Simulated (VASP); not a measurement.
# C (Fd-3m) in VASP: further runs

Runs on C. Level: PBE. Tasks: relaxation of cell and atoms.

Everything below comes from runs of VASP 6.6.1. Logs are shortened: lines on timing, memory, paths and dates and some standing lists are left out, and cuts for length are marked.

## Step 1: The cell of the first run

Symmetry: Fd-3m, No. 227, cubic system. Conventional cell: a = 3.567 Å, b = 3.567 Å, c = 3.567 Å, α = 90.00°, β = 90.00°, γ = 90.00°. C (site symmetry -43m) has 4 C at 1.54 Å within 2.1 Å.

## Step 2: Relaxation of cell and atoms, PBE, target pressure -2 GPa, at which the enthalpy is minimised

The input, INCAR:

```
PREC = Accurate ; ENCUT = 600
EDIFF = 1E-7 ; ISMEAR = 0
SIGMA = 0.01 ; LREAL = False
LASPH = True ; NELM = 120
ALGO = Normal ; ISIF = 3
LWAVE = False ; LCHARG = False
GGA = PE ; IBRION = 2
NSW = 100 ; EDIFFG = -0.03
PSTRESS = -20.0 ; GGA_COMPAT = False
NELMIN = 4
```

The input, KPOINTS:

```
regular mesh
0
Gamma
  9 9 9
```

The input, POSCAR:

```
C
1.0
    0.0000000000      1.7833700000      1.7833700000
    1.7833700000      0.0000000000      1.7833700000
    1.7833700000      1.7833700000      0.0000000000
C
2
Direct
    0.5000000000      0.5000000000      0.5000000000
    0.7500000000      0.7500000000      0.7500000000
```

Potentials or basis: VASP PAW PBE potentials, release 64 (C).

Started as:

```console
> cat potpaw_PBE.64/C/POTCAR > POTCAR
> mpirun -np 1 vasp_std > vasp.out
```

OUTCAR:

```text
PREC = Accurate
   ENCUT = 600
   EDIFF = 1E-7
   ISMEAR = 0
   LREAL = False
   LASPH = True
   NELM = 120
   ISIF = 3
   GGA = PE
   IBRION = 2
   NSW = 100
   EDIFFG = -0.03
   PSTRESS = -20.0
   NELMIN = 4

 ion  position               nearest neighbor table
   1  0.500  0.500  0.500-   2 1.54   2 1.54   2 1.54   2 1.54
   2  0.750  0.750  0.750-   1 1.54   1 1.54   1 1.54   1 1.54

  LATTYP: Found a face centered cubic cell.
 ALAT       =     3.5667400000

  Lattice vectors:

 A1 = (   0.0000000000,   1.7833700000,   1.7833700000)
 A2 = (   1.7833700000,   0.0000000000,   1.7833700000)
 A3 = (   1.7833700000,   1.7833700000,   0.0000000000)

Analysis of symmetry for initial positions (statically):
=====================================================================
 Subroutine PRICEL returns:
 Original cell was already a primitive cell.

 Routine SETGRP: Setting up the symmetry group for a
 face centered cubic supercell.

 Subroutine GETGRP returns: Found 48 space group operations
 (whereof 24 operations were pure point group operations)
 out of a pool of 48 trial point group operations.

The static configuration has the point symmetry T_d .
 The point group associated with its full space group is O_h .

Analysis of symmetry for dynamics (positions and initial velocities):
=====================================================================
 Subroutine PRICEL returns:
 Original cell was already a primitive cell.

 Routine SETGRP: Setting up the symmetry group for a
 face centered cubic supercell.

 Subroutine GETGRP returns: Found 48 space group operations
 (whereof 24 operations were pure point group operations)
 out of a pool of 48 trial point group operations.

The dynamic configuration has the point symmetry T_d .
 The point group associated with its full space group is O_h .

 Subroutine INISYM returns: Found 48 space group operations
 (whereof 24 operations are pure point group operations),
 and found     1 'primitive' translations

----------------------------------------------------------------------------------------

                                     Primitive cell

  volume of cell :      11.3437

  direct lattice vectors                    reciprocal lattice vectors
     0.000000000  1.783370000  1.783370000    -0.280368067  0.280368067  0.280368067
[... 97 lines left out ...]
   NELECT =       8.0000    total number of electrons
   NUPDOWN=      -1.0000    fix difference up-down
   EMIN   =  10.00;   EMAX   =-10.00  energy-range for DOS
   EFERMI =   0.00;   METHOD = LEGACY
   ISMEAR =     0;   SIGMA  =   0.01  broadening in eV -4-tet -1-fermi 0-gaus
   EFERMI_NEDOS =   21; number of points for ismear=-14 and -15
   IALGO  =     38    algorithm
   IMIX   =      4    mixing-type and parameters
     AMIX     =   0.40;   BMIX     =  1.00
     AMIX_MAG =   1.60;   BMIX_MAG =  1.00
  volume/ion in A,a.u.               =       5.67        38.28
  Fermi-wavevector in a.u.,A,eV,Ry     =   1.457203  2.753714 28.891161  2.123440
  Thomas-Fermi vector in A             =   2.574032
   LORBIT       =      0    0 simple, 1 ext, 2 COOP (PROOUT), +10 PAW based schemes
   GGA     = PE    functional components
   LHFCALC =     F    Hartree Fock is set to
   AEXX    =    0.0000 exact exchange contribution
   IVDW    =     0    specifies the selected vdW correction
   LEPSILON=     F    determine dielectric tensor
   LRPA    =     F    only Hartree local field effects (RPA)
 conjugate gradient relaxation of ions
 non-spin polarized calculation
 Gauss-broadening in eV      SIGMA  =   0.01
  energy-cutoff  :      600.00
  volume of cell :       11.34
 maximum number of plane-waves:       385
   NGX =  9   NGY =  9   NGZ =  9

--------------------------------------- Ionic step        1  -------------------------------------------

 number of electron       7.9999999 magnetization

 Free energy of the ion-electron system (eV)
  ---------------------------------------------------
  ext. energy  EPLUGINS =         0.00000000
  ---------------------------------------------------
  free energy    TOTEN  =       -18.18982491 eV

  energy without entropy =      -18.18982491  energy(sigma->0) =      -18.18982491

------------------------ aborting loop because EDIFF is reached ----------------------------------------

  FORCE on cell =-STRESS in cart. coord.  units (eV):
  Direction    XX          YY          ZZ          XY          YZ          ZX
  --------------------------------------------------------------------------------------
  -------------------------------------------------------------------------------------
  Total        0.1260229      0.1260229      0.1260229     -0.0000000      0.0000000      0.0000000
  in kB       17.7994166     17.7994166     17.7994166     -0.0000000      0.0000000      0.0000000
  external PRESSURE =      37.7994166 kB  Pullay stress =     -20.0000000 kB
[... 63 lines left out ...]
--------------------------------------- Ionic step        3  -------------------------------------------

 number of electron       7.9999999 magnetization

 Free energy of the ion-electron system (eV)
  ---------------------------------------------------
  ext. energy  EPLUGINS =         0.00000000
  ---------------------------------------------------
  free energy    TOTEN  =       -18.18974474 eV

  energy without entropy =      -18.18974474  energy(sigma->0) =      -18.18974474

 E-fermi :   9.7492     XC(G=0): -13.2068

 val. band max:        9.6026302971   @ k =   0.0000   0.0000   0.0000
 cond. band min:      13.7362318813   @ k =   0.3333   0.3333   0.0000
 fundamental gap:      4.1336015842
 Fermi energy:         9.7492091687

 k-point     1 :       0.0000    0.0000    0.0000
  band No.  band energies     occupation
      1     -11.7567      2.00000
      2       9.6026      2.00000
      3       9.6026      2.00000
      4       9.6026      2.00000
      5      15.1687      0.00000
      6      15.1687      0.00000
      7      15.1687      0.00000
      8      22.7342      0.00000
[... 243 lines left out ...]
 k-point    24 :       0.4444    0.4444    0.0000
  band No.  band energies     occupation
      1      -4.8069      2.00000
      2      -1.2870      2.00000
      3       3.4675      2.00000
      4       3.4675      2.00000
      5      13.9232      0.00000
      6      15.0287      0.00000
      7      25.9091      0.00000
      8      25.9091      0.00000

 [... further k-points ...]

------------------------ aborting loop because EDIFF is reached ----------------------------------------

  FORCE on cell =-STRESS in cart. coord.  units (eV):
  Direction    XX          YY          ZZ          XY          YZ          ZX
  --------------------------------------------------------------------------------------
  -------------------------------------------------------------------------------------
  Total       -0.1428188     -0.1428188     -0.1428188      0.0000000      0.0000000      0.0000000
  in kB      -19.9960423    -19.9960423    -19.9960423      0.0000000      0.0000000      0.0000000
  external PRESSURE =       0.0039577 kB  Pullay stress =     -20.0000000 kB
[... 21 lines left out ...]
  energy  without entropy=      -18.1897447375  energy(sigma->0) =      -18.18974474

  enthalpy is  TOTEN    =       -18.3325917551 eV   P V=       -0.1428470176

 reached required accuracy - stopping structural energy minimisation
```

Run time: 6.8 s. Hardware: 1 thread of AMD EPYC 7R43 (Zen 3), shared host; peak memory 0.08 GiB.

Results:

```yaml
Free_energy: -18.1897 eV
Relaxed_volume: 5.72 Å³/atom
Relaxed_cell: a = 2.529 Å, b = 2.529 Å, c = 2.529 Å, α = 60.00°, β = 60.00°, γ = 60.00°
Space_group_after_relaxing_to_0.1_Å: Fd-3m (No. 227)
Energy_change_on_relaxing_the_run_minimises_the_enthalpy: +0.0 meV/atom
Ionic_steps: 3
Pressure_after_relaxing: -2.0 GPa
Band_gap_on_the_k_mesh: 4.13 eV (least direct gap 5.57 eV)
```

Final structure:
```yaml
crystal:
  lattice:
    - [0.00000, 1.78858, 1.78858]
    - [1.78858, 0.00000, 1.78858]
    - [1.78858, 1.78858, 0.00000]
  atoms:
    - { symbol: C, position: [0.50000, 0.50000, 0.50000] }
    - { symbol: C, position: [0.75000, 0.75000, 0.75000] }
```

Levels at points of the mesh, in eV from the valence-band top:
```
           k point  band 2  band 3  band 4  band 5  band 6  band 7
(0.00, 0.00, 0.00)    0.00    0.00    0.00    5.57    5.57    5.57
```

Caveat: the cell is relaxed towards a set pressure, so the run minimises the enthalpy, not the energy; an odd mesh through Γ misses points on the zone boundary, where band edges can lie.

## Step 3: Relaxation of cell and atoms, PBE

The input, INCAR:

```
SYSTEM = C
  ALGO = Normal
  EDIFF = 1E-7
  EDIFFG = -0.03
  ENCUT = 600
  GGA = PE
  GGA_COMPAT = .False.
  IBRION = 2
  ISIF = 3
  ISMEAR = 0
  LASPH = .True.
  LCHARG = .False.
  LREAL = .False.
  LWAVE = .False.
  NELM = 120
  NELMIN = 4
  NSW = 100
  PREC = Accurate
  SIGMA = 0.01
```

The input, KPOINTS:

```
k-points
0
Gamma
  9 9 9
  0 0 0
```

POSCAR is that of step 2.

Potentials or basis: VASP PAW PBE potentials, release 64 (C).

Started as:

```console
> cat potpaw_PBE.64/C/POTCAR > POTCAR
> mpirun -np 1 vasp_std > vasp.out
```

OUTCAR:

```text
SYSTEM = C
   EDIFF = 1E-7
   EDIFFG = -0.03
   ENCUT = 600
   GGA = PE
   IBRION = 2
   ISIF = 3
   ISMEAR = 0
   LASPH = .True.
   LREAL = .False.
   NELM = 120
   NELMIN = 4
   NSW = 100
   PREC = Accurate

 ion  position               nearest neighbor table
   1  0.500  0.500  0.500-   2 1.54   2 1.54   2 1.54   2 1.54
   2  0.750  0.750  0.750-   1 1.54   1 1.54   1 1.54   1 1.54

  LATTYP: Found a face centered cubic cell.
 ALAT       =     3.5667400000

  Lattice vectors:

 A1 = (   0.0000000000,   1.7833700000,   1.7833700000)
 A2 = (   1.7833700000,   0.0000000000,   1.7833700000)
 A3 = (   1.7833700000,   1.7833700000,   0.0000000000)

Analysis of symmetry for initial positions (statically):
=====================================================================
 Subroutine PRICEL returns:
 Original cell was already a primitive cell.

 Routine SETGRP: Setting up the symmetry group for a
 face centered cubic supercell.

 Subroutine GETGRP returns: Found 48 space group operations
 (whereof 24 operations were pure point group operations)
 out of a pool of 48 trial point group operations.

The static configuration has the point symmetry T_d .
 The point group associated with its full space group is O_h .

[... 170 lines left out ...]
  Total        0.1260229      0.1260229      0.1260229     -0.0000000      0.0000000      0.0000000
  in kB       17.7994166     17.7994166     17.7994166     -0.0000000      0.0000000      0.0000000
  external PRESSURE =      17.7994166 kB  Pullay stress =       0.0000000 kB
[... 59 lines left out ...]
--------------------------------------- Ionic step        3  -------------------------------------------

 number of electron       7.9999999 magnetization

 Free energy of the ion-electron system (eV)
  ---------------------------------------------------
  ext. energy  EPLUGINS =         0.00000000
  ---------------------------------------------------
  free energy    TOTEN  =       -18.19007986 eV

  energy without entropy =      -18.19007986  energy(sigma->0) =      -18.19007986

 E-fermi :   9.8303     XC(G=0): -13.2302

 val. band max:        9.6699255485   @ k =   0.0000   0.0000   0.0000
 cond. band min:      13.8141765509   @ k =   0.3333   0.3333   0.0000
 fundamental gap:      4.1442510024
 Fermi energy:         9.8302784516

 k-point     1 :       0.0000    0.0000    0.0000
  band No.  band energies     occupation
      1     -11.7520      2.00000
      2       9.6699      2.00000
      3       9.6699      2.00000
      4       9.6699      2.00000
      5      15.2489      0.00000
      6      15.2489      0.00000
      7      15.2489      0.00000
      8      22.9083      0.00000
[... 243 lines left out ...]
 k-point    24 :       0.4444    0.4444    0.0000
  band No.  band energies     occupation
      1      -4.7786      2.00000
      2      -1.2460      2.00000
      3       3.5070      2.00000
      4       3.5070      2.00000
      5      14.0003      0.00000
      6      15.1066      0.00000
      7      26.0447      0.00000
      8      26.0447      0.00000

 [... further k-points ...]

------------------------ aborting loop because EDIFF is reached ----------------------------------------

  FORCE on cell =-STRESS in cart. coord.  units (eV):
  Direction    XX          YY          ZZ          XY          YZ          ZX
  --------------------------------------------------------------------------------------
  -------------------------------------------------------------------------------------
  Total        0.0007692      0.0007692      0.0007692     -0.0000000      0.0000000     -0.0000000
  in kB        0.1082004      0.1082004      0.1082004     -0.0000000      0.0000000     -0.0000000
  external PRESSURE =       0.1082004 kB  Pullay stress =       0.0000000 kB
[... 17 lines left out ...]
  FREE ENERGIE OF THE ION-ELECTRON SYSTEM (eV)
  ---------------------------------------------------
  free  energy   TOTEN  =       -18.1900798571 eV

  energy  without entropy=      -18.1900798571  energy(sigma->0) =      -18.19007986

 reached required accuracy - stopping structural energy minimisation
```

CONTCAR:

```text
C
   1.00000000000000
    -0.0000000000000000    1.7857881734165064    1.7857881734165064
     1.7857881734165064    0.0000000000000000    1.7857881734165064
     1.7857881734165064    1.7857881734165064    0.0000000000000000
  C
     2
Direct
     0.5000000000000000    0.5000000000000000    0.5000000000000000
     0.7500000000000000    0.7500000000000000    0.7500000000000000

  0.00000000E+00  0.00000000E+00  0.00000000E+00
  0.00000000E+00  0.00000000E+00  0.00000000E+00
```

It took 6.2 s on 1 thread of AMD EPYC 7R43 (Zen 3), shared host; peak memory 0.08 GiB.

Results:

```
Free energy                           : -18.1901 eV
Relaxed volume                        : 5.69 Å³/atom
Relaxed cell                          : a = 2.525 Å, b = 2.525 Å, c = 2.525 Å, α = 60.00°, β = 60.00°, γ = 60.00°
Space group after relaxing (to 0.1 Å) : Fd-3m (No. 227)
Energy gained by relaxing             : 0.1 meV/atom
Ionic steps                           : 3
Pressure after relaxing               : 0.0 GPa
Band gap on the k mesh                : 4.14 eV (least direct gap 5.58 eV)
```

Step by step:
```
step  energy change (eV)  largest force (eV/Å)  pressure (GPa)  volume (Å³)
   1              0.0000                0.0000            1.78        11.34
   2              0.0001                0.0000           -2.15        11.45
   3             -0.0003                0.0000            0.01        11.39
```

Final structure:
```xyz
2
Lattice="0.0000 1.7858 1.7858 1.7858 0.0000 1.7858 1.7858 1.7858 0.0000" Properties=species:S:1:pos:R:3 pbc="T T T"
C     1.7858    1.7858    1.7858
C     2.6787    2.6787    2.6787
```

Levels at points of the mesh, in eV from the valence-band top:
| k point | band 1 | band 2 | band 3 | band 4 | band 5 | band 6 | band 7 | band 8 |
| --- | --- | --- | --- | --- | --- | --- | --- | --- |
| (0.00, 0.00, 0.00) | -21.42 | 0.00 | 0.00 | 0.00 | 5.58 | 5.58 | 5.58 | 13.24 |

Caveat: an odd mesh through Γ misses points on the zone boundary, where band edges can lie. Zero-point motion and thermal expansion aren't in these numbers.
